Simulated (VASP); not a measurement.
Here is a VASP 6.6.1 calculation.

Contents of INCAR:

```
  ALGO = Normal
  EDIFF = 1E-8
  ENCUT = 520
  GGA = PE
  ISIF = 2
  ISMEAR = -1
  LASPH = T
  LCHARG = F
  LEFG = T
  LREAL = F
  LWAVE = F
  NBANDS = 20
  NELM = 100
  PREC = Accurate
  SIGMA = 0.08
```

Contents of KPOINTS:

```
k-points
0
Gamma
  11 11 11
```

The input POSCAR:

```
Nb
1.0
    0.0000000000      2.9263963559      2.9263963559
    2.9263963559      0.0000000000      2.9263963559
    2.9263963559      2.9263963559      0.0000000000
Nb
2
Direct
    0.0000000000      0.0000000000      0.0000000000
    0.2500000000      0.2500000000      0.2500000000
```

Potentials or basis: VASP PAW PBE potentials, release 64 (Nb_sv).

The run is started by

```sh
$ cat potpaw_PBE.64/Nb_sv/POTCAR > POTCAR
$ mpirun -np 1 vasp_std > vasp.out
```

Q: What does it give for the pressure?

A: 2.1 GPa.

Q: What does it give for the band gap on the k mesh?

A: Zero (bands 13 and 14 overlap by 1.15 eV).

Run time: the VASP run behind this (2 atoms in its input) took 22 s of wall time on one MPI rank of Intel Xeon 6975P-C (Granite Rapids). The host was shared with other jobs, which can slow a run.
